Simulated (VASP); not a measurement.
# Na2GaCl3 (I4/mmm) in VASP: further runs

Runs on Na2GaCl3. Level: PBE. Tasks: single point, relaxation of cell and atoms.

Program: VASP 6.6.1. These are calculated values, not measurements. Logs are shortened: lines on timing, memory, paths and dates and some standing lists are left out, and cuts for length are marked.

### Step 1. The cell of the first run

It takes space group I4/mmm (No. 139, tetragonal). The conventional cell has a = 5.876 Å, b = 5.876 Å, c = 12.445 Å, α = 90.00°, β = 90.00°, γ = 90.00°. Within 3.9 Å of Na (site symmetry mmm) lie 2 Ga at 2.94 Å and 6 Cl at 2.94 to 3.80 Å. Within 3.2 Å of Ga (site symmetry 4/mmm) lie 2 Cl at 2.41 Å and 4 Na at 2.94 Å. Within 3.2 Å of Cl (site symmetry 4mm) lie 1 Ga at 2.41 Å. Cl (site symmetry 4/mmm) has 4 Na at 2.94 Å and 2 Cl at 3.81 Å within 3.9 Å.

The cell was generated, and may not be a known phase.

### Step 2. Single point, PBE

INCAR reads:

```
ALGO = Normal
EDIFF = 1E-6
ENCUT = 500
GGA = PE
GGA_COMPAT = F
ISIF = 2
ISMEAR = 0
LASPH = T
LCHARG = F
LREAL = F
LWAVE = F
NBANDS = 33
NELM = 120
PREC = Accurate
SIGMA = 0.15
```

KPOINTS reads:

```
k-points
0
Gamma
  3 3 3
```

POSCAR reads:

```
Na2GaCl3
1.0
   -2.9380248505      2.9380248505      6.2223795891
    2.9380248505     -2.9380248505      6.2223795891
    2.9380248505      2.9380248505     -6.2223795891
Na Ga Cl
2 1 3
Direct
    0.5000000000      0.0000000000      0.5000000000
    0.0000000000      0.5000000000      0.5000000000
    0.5000000000      0.5000000000      0.0000000000
    0.6940022104      0.6940022104      0.0000000000
    0.3059977896      0.3059977896      0.0000000000
    0.0000000000      0.0000000000      0.0000000000
```

Potentials or basis: VASP PAW PBE potentials, release 64 (Na_pv, Ga_d, Cl).

Command:

```console
cat potpaw_PBE.64/Na_pv/POTCAR potpaw_PBE.64/Ga_d/POTCAR potpaw_PBE.64/Cl/POTCAR > POTCAR
mpirun -np 1 vasp_std > vasp.out
```

OUTCAR:

```text
EDIFF = 1E-6
   ENCUT = 500
   GGA = PE
   ISIF = 2
   ISMEAR = 0
   LASPH = T
   LREAL = F
   NELM = 120
   PREC = Accurate

 ion  position               nearest neighbor table
   1  0.500  0.000  0.500-
   2  0.000  0.500  0.500-
   3  0.500  0.500  0.000-   4 2.41   5 2.41
   4  0.694  0.694  0.000-   3 2.41
   5  0.306  0.306  0.000-   3 2.41
   6  0.000  0.000  0.000-

  LATTYP: Found a body centered tetragonal cell.
 ALAT       =     5.8760497010
 C/A-ratio  =     2.1178784747

  Lattice vectors:

 A1 = (  -2.9380248505,   2.9380248505,   6.2223795891)
 A2 = (   2.9380248505,  -2.9380248505,   6.2223795891)
 A3 = (   2.9380248505,   2.9380248505,  -6.2223795891)

Analysis of symmetry for initial positions (statically):
=====================================================================
 Subroutine PRICEL returns:
 Original cell was already a primitive cell.

 Routine SETGRP: Setting up the symmetry group for a
 body centered tetragonal supercell.

 Subroutine GETGRP returns: Found 16 space group operations
 (whereof 16 operations were pure point group operations)
 out of a pool of 16 trial point group operations.

The static configuration has the point symmetry D_4h.

Analysis of symmetry for dynamics (positions and initial velocities):
=====================================================================
 Subroutine PRICEL returns:
 Original cell was already a primitive cell.

 Routine SETGRP: Setting up the symmetry group for a
 body centered tetragonal supercell.

 Subroutine GETGRP returns: Found 16 space group operations
 (whereof 16 operations were pure point group operations)
 out of a pool of 16 trial point group operations.

The dynamic configuration has the point symmetry D_4h.

 Subroutine INISYM returns: Found 16 space group operations
 (whereof 16 operations are pure point group operations),
 and found     1 'primitive' translations

----------------------------------------------------------------------------------------

                                     Primitive cell

  volume of cell :     214.8461

  direct lattice vectors                    reciprocal lattice vectors
    -2.938024851  2.938024851  6.222379589     0.000000000  0.170182359  0.080355111
     2.938024851 -2.938024851  6.222379589     0.170182359  0.000000000  0.080355111
     2.938024851  2.938024851 -6.222379589     0.170182359  0.170182359  0.000000000

  length of vectors
     7.482111186  7.482111186  7.482111186     0.188199307  0.188199307  0.240674200

  position of ions in fractional coordinates (direct lattice)
     0.500000000  0.000000000  0.500000000
     0.000000000  0.500000000  0.500000000
     0.500000000  0.500000000  0.000000000
     0.694002210  0.694002210  0.000000000
     0.305997790  0.305997790  0.000000000
     0.000000000  0.000000000  0.000000000

  ion indices of the primitive-cell ions
   primitive index   ion index
                 1           1
                 2           2
                 3           3
                 4           4
                 5           5
                 6           6

----------------------------------------------------------------------------------------

 KPOINTS: k-points

Automatic generation of k-mesh.
 Grid dimensions read from file:
 generate k-points for:    3    3    3

 Generating k-lattice:

  Cartesian coordinates                     Fractional coordinates (reciprocal lattice)
     0.000000000  0.056727453  0.026785037     0.333333333 -0.000000000  0.000000000
     0.056727453  0.000000000  0.026785037    -0.000000000  0.333333333  0.000000000
     0.056727453  0.056727453  0.000000000     0.000000000  0.000000000  0.333333333

  Length of vectors
     0.062733102  0.062733102  0.080224733

  Shift w.r.t. Gamma in fractional coordinates (k-lattice)
     0.000000000  0.000000000  0.000000000

 Subroutine IBZKPT returns following result:
 ===========================================

 Found      6 irreducible k-points:

 Following reciprocal coordinates:
            Coordinates               Weight
  0.000000  0.000000  0.000000      1.000000
  0.333333  0.000000 -0.000000      8.000000
  0.333333  0.333333 -0.000000      8.000000
 -0.333333  0.333333  0.000000      4.000000
 -0.333333  0.333333  0.333333      4.000000
 -0.333333 -0.333333  0.333333      2.000000
   k-points           NKPTS =      6   k-points in BZ     NKDIM =      6   number of bands    NBANDS=     33
   number of dos      NEDOS =    301   number of ions     NIONS =      6
   total plane-waves  NPLWV = 175616
   dimension x,y,z NGX =    56 NGY =   56 NGZ =   56
   dimension x,y,z NGXF=   112 NGYF=  112 NGZF=  112
   ions per type =               2   1   3
   NGX,Y,Z   is equivalent  to a cutoff of  12.44, 12.44, 12.44 a.u.
   NGXF,Y,Z  is equivalent  to a cutoff of  24.89, 24.89, 24.89 a.u.
 SYSTEM =  unknown system
   PREC   = accura    normal or accurate (medium, high low for compatibility)
   ISTART =      0    job   : 0-new  1-cont  2-samecut
   ICHARG =      2    charge: 1-file 2-atom 10-const
   ISPIN  =      1    spin polarized calculation?
   LNONCOLLINEAR =      F non collinear calculations
   LSORBIT =      F    spin-orbit coupling
   LASPH  =      T    aspherical Exc in radial PAW
   ENCUT  =  500.0 eV  36.75 Ry    6.06 a.u.  13.64 13.64 13.64*2*pi/ulx,y,z
   NELM   =    120;   NELMIN=  2; NELMDL= -5     # of ELM steps
   EDIFF  = 0.1E-05   stopping-criterion for ELM
   LREAL  =      F    real-space projection
   EDIFFG = 0.1E-04   stopping-criterion for IOM
   NSW    =      0    number of steps for IOM
   IBRION =     -1    ionic relax: 0-MD 1-quasi-New 2-CG
   NFREE  =      0    steps in history (QN), initial steepest desc. (CG)
   ISIF   =      2    stress and relaxation
   ISYM   =      2    0-nonsym 1-usesym 2-fastsym
   POTIM  = 0.5000    time-step for ionic-motion
   TEBEG  =    0.0;   TEEND  =   0.0 temperature during run
   PSTRESS=    0.0 pullay stress
   NELECT =      48.0000    total number of electrons
   NUPDOWN=      -1.0000    fix difference up-down
   EMIN   =  10.00;   EMAX   =-10.00  energy-range for DOS
   EFERMI =   0.00;   METHOD = LEGACY
   ISMEAR =     0;   SIGMA  =   0.15  broadening in eV -4-tet -1-fermi 0-gaus
   EFERMI_NEDOS =   21; number of points for ismear=-14 and -15
   IALGO  =     38    algorithm
   IMIX   =      4    mixing-type and parameters
     AMIX     =   0.40;   BMIX     =  1.00
     AMIX_MAG =   1.60;   BMIX_MAG =  1.00
  volume/ion in A,a.u.               =      35.81       241.64
  Fermi-wavevector in a.u.,A,eV,Ry     =   0.993374  1.877205 13.426118  0.986792
  Thomas-Fermi vector in A             =   2.125251
   LORBIT       =      0    0 simple, 1 ext, 2 COOP (PROOUT), +10 PAW based schemes
   GGA     = PE    functional components
   LHFCALC =     F    Hartree Fock is set to
   AEXX    =    0.0000 exact exchange contribution
   IVDW    =     0    specifies the selected vdW correction
   LEPSILON=     F    determine dielectric tensor
   LRPA    =     F    only Hartree local field effects (RPA)
 non-spin polarized calculation
 Gauss-broadening in eV      SIGMA  =   0.15
  energy-cutoff  :      500.00
  volume of cell :      214.85
 maximum number of plane-waves:      5453
 NGX is ok and might be reduce to    54

 number of electron      47.9999989 magnetization

 Free energy of the ion-electron system (eV)
  ---------------------------------------------------
  ext. energy  EPLUGINS =         0.00000000
  ---------------------------------------------------
  free energy    TOTEN  =       -16.09691914 eV

  energy without entropy =      -16.09691914  energy(sigma->0) =      -16.09691914

 E-fermi :  -0.1512     XC(G=0):  -6.5424

 val. band max:       -0.7814394305   @ k =   0.3333   0.3333  -0.0000
 cond. band min:       0.4677957886   @ k =  -0.3333   0.3333   0.3333
 fundamental gap:      1.2492352191
 Fermi energy:        -0.1512468451

 k-point     1 :       0.0000    0.0000    0.0000
  band No.  band energies     occupation
      1     -25.1252      2.00000
      2     -25.1252      2.00000
      3     -25.0532      2.00000
      4     -25.0523      2.00000
      5     -25.0055      2.00000
      6     -25.0055      2.00000
[... 25 lines left out ...]
     32       6.5313      0.00000
     33       6.6691      0.00000

 k-point     2 :       0.3333    0.0000   -0.0000
  band No.  band energies     occupation
      1     -25.1257      2.00000
      2     -25.1251      2.00000
      3     -25.0530      2.00000
      4     -25.0525      2.00000
      5     -25.0061      2.00000
      6     -25.0056      2.00000
[... 25 lines left out ...]
     32       6.4117      0.00000
     33       7.1305      0.00000

 k-point     3 :       0.3333    0.3333   -0.0000
  band No.  band energies     occupation
      1     -25.1287      2.00000
      2     -25.1227      2.00000
      3     -25.0529      2.00000
      4     -25.0526      2.00000
      5     -25.0094      2.00000
      6     -25.0028      2.00000
[... 25 lines left out ...]
     32       6.3073      0.00000
     33       7.0506      0.00000

 k-point     4 :      -0.3333    0.3333    0.0000
  band No.  band energies     occupation
      1     -25.1287      2.00000
      2     -25.1227      2.00000
      3     -25.0529      2.00000
      4     -25.0526      2.00000
      5     -25.0094      2.00000
      6     -25.0028      2.00000
[... 25 lines left out ...]
     32       5.9288      0.00000
     33       7.1718      0.00000

 k-point     5 :      -0.3333    0.3333    0.3333
  band No.  band energies     occupation
      1     -25.1257      2.00000
      2     -25.1251      2.00000
      3     -25.0530      2.00000
      4     -25.0525      2.00000
      5     -25.0061      2.00000
      6     -25.0056      2.00000
[... 25 lines left out ...]
     32       6.7187      0.00000
     33       6.8611      0.00000

 k-point     6 :      -0.3333   -0.3333    0.3333
  band No.  band energies     occupation
      1     -25.1252      2.00000
      2     -25.1252      2.00000
      3     -25.0533      2.00000
      4     -25.0523      2.00000
      5     -25.0055      2.00000
      6     -25.0055      2.00000
[... 25 lines left out ...]
     32       6.7766      0.00000
     33       6.7828      0.00000

------------------------ aborting loop because EDIFF is reached ----------------------------------------

  FORCE on cell =-STRESS in cart. coord.  units (eV):
  Direction    XX          YY          ZZ          XY          YZ          ZX
  --------------------------------------------------------------------------------------
  -------------------------------------------------------------------------------------
  Total       -0.0559394     -0.0559394      0.3979443      0.0000000     -0.0000000      0.0000000
  in kB       -0.4171585     -0.4171585      2.9676003      0.0000000     -0.0000000      0.0000000
  external PRESSURE =       0.7110944 kB  Pullay stress =       0.0000000 kB

 VOLUME and BASIS-vectors are now :
 -----------------------------------------------------------------------------
  energy-cutoff  :      500.00
  volume of cell :      214.85
      direct lattice vectors                 reciprocal lattice vectors
    -2.938024851  2.938024851  6.222379589     0.000000000  0.170182359  0.080355111
     2.938024851 -2.938024851  6.222379589     0.170182359  0.000000000  0.080355111
     2.938024851  2.938024851 -6.222379589     0.170182359  0.170182359  0.000000000

 POSITION                                       TOTAL-FORCE (eV/Angst)
 -----------------------------------------------------------------------------------
      0.00000      2.93802      0.00000        -0.000000     -0.000000     -0.000000
      2.93802      0.00000      0.00000        -0.000000     -0.000000      0.000000
      0.00000      0.00000      6.22238        -0.000000     -0.000000      0.000000
      0.00000      0.00000      8.63669        -0.000000     -0.000000     -0.003135
      0.00000      0.00000      3.80807         0.000000      0.000000      0.003135
      0.00000      0.00000      0.00000        -0.000000     -0.000000     -0.000000
 -----------------------------------------------------------------------------------
    total drift:                                0.000000      0.000000      0.000000

  FREE ENERGIE OF THE ION-ELECTRON SYSTEM (eV)
  ---------------------------------------------------
  free  energy   TOTEN  =       -16.0969191394 eV

  energy  without entropy=      -16.0969191383  energy(sigma->0) =      -16.09691914
```

It took 61 s on 1 thread of Intel Xeon (Emerald Rapids), shared host; peak memory 0.42 GiB.

What came out:

```
Free energy            : -16.0969 eV
Pressure               : 0.1 GPa
Largest force          : 0.003 eV/Å
Band gap on the k mesh : 1.25 eV (least direct gap 1.31 eV)
```

Forces on the atoms (eV/Å):
```
Na   0.000  0.000  0.000
Na   0.000  0.000  0.000
Ga   0.000  0.000  0.000
Cl   0.000  0.000 -0.003
Cl   0.000  0.000  0.003
Cl   0.000  0.000  0.000
```

[end of part 1 of 2]
